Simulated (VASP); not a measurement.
Here is a VASP 6.6.1 calculation.

The input POSCAR:

```
AlV2C
1.0
    2.8875990726      0.0000000000      0.0000000000
   -1.4437995363      2.5007341528      0.0000000000
    0.0000000000      0.0000000000     13.1048231100
Al V C
2 4 2
Direct
    0.3333333333      0.6666666667      0.2500000000
    0.6666666667      0.3333333333      0.7500000000
    0.3333333333      0.6666666667      0.5863842200
    0.6666666667      0.3333333333      0.4136157800
    0.6666666667      0.3333333333      0.0863842200
    0.3333333333      0.6666666667      0.9136157800
    0.0000000000      0.0000000000      0.0000000000
    0.0000000000      0.0000000000      0.5000000000
```

The input INCAR.step1:

```
SYSTEM = AlV2C
PREC = Accurate
ENCUT = 520
ISMEAR = -1
SIGMA = 0.05
LREAL = .FALSE.
LASPH = .TRUE.
NELM = 150
ISPIN = 2
MAGMOM = 0 0 1.5 1.5 1.5 1.5 0 0
LMAXMIX = 4
NBANDS = 47
GGA = PE
ALGO = Normal
EDIFF = 1E-4
LWAVE = .TRUE.
LCHARG = .FALSE.
KPAR = 4
```

Contents of INCAR.step2:

```
SYSTEM = AlV2C
PREC = Accurate
ENCUT = 520
EDIFF = 1E-8
ISMEAR = -1
SIGMA = 0.05
LREAL = .FALSE.
LASPH = .TRUE.
NELM = 150
ALGO = Normal
ISIF = 2
LWAVE = .FALSE.
LCHARG = .FALSE.
ISPIN = 2
MAGMOM = 0 0 1.5 1.5 1.5 1.5 0 0
LORBIT = 11
LMAXMIX = 4
METAGGA = R2SCAN
LMIXTAU = .TRUE.
LEFG = .TRUE.
NBANDS = 47
ISTART = 1
KPAR = 4
```

The input KPOINTS:

```
regular mesh
0
G
  13 13 3
  0 0 0
```

Potentials or basis: VASP PAW PBE potentials, release 64 (Al, V_sv, C).

Command:

```bash
$ cat potpaw_PBE.64/Al/POTCAR potpaw_PBE.64/V_sv/POTCAR potpaw_PBE.64/C/POTCAR > POTCAR
$ cp INCAR.step1 INCAR
$ mpirun -np 4 vasp_std > vasp.out
$ cp INCAR.step2 INCAR
$ mpirun -np 4 vasp_std > vasp.out
```

(1) What does it give for the net moment?

(2) What does it give for the band gap on the k mesh?

## Answers

(1) 0.00 μB per cell.

(2) zero (filled and empty bands overlap).

Caveat: the moments typed at the start vanished in this run; without QUAD_EFG the Cq values of the log hold for a quadrupole moment of 1 mb, not for the nuclei.

Cost: the VASP run behind this (8 atoms in its input) took 18 min on 4 MPI ranks of virtual AMD Turin. The host was shared with other jobs.
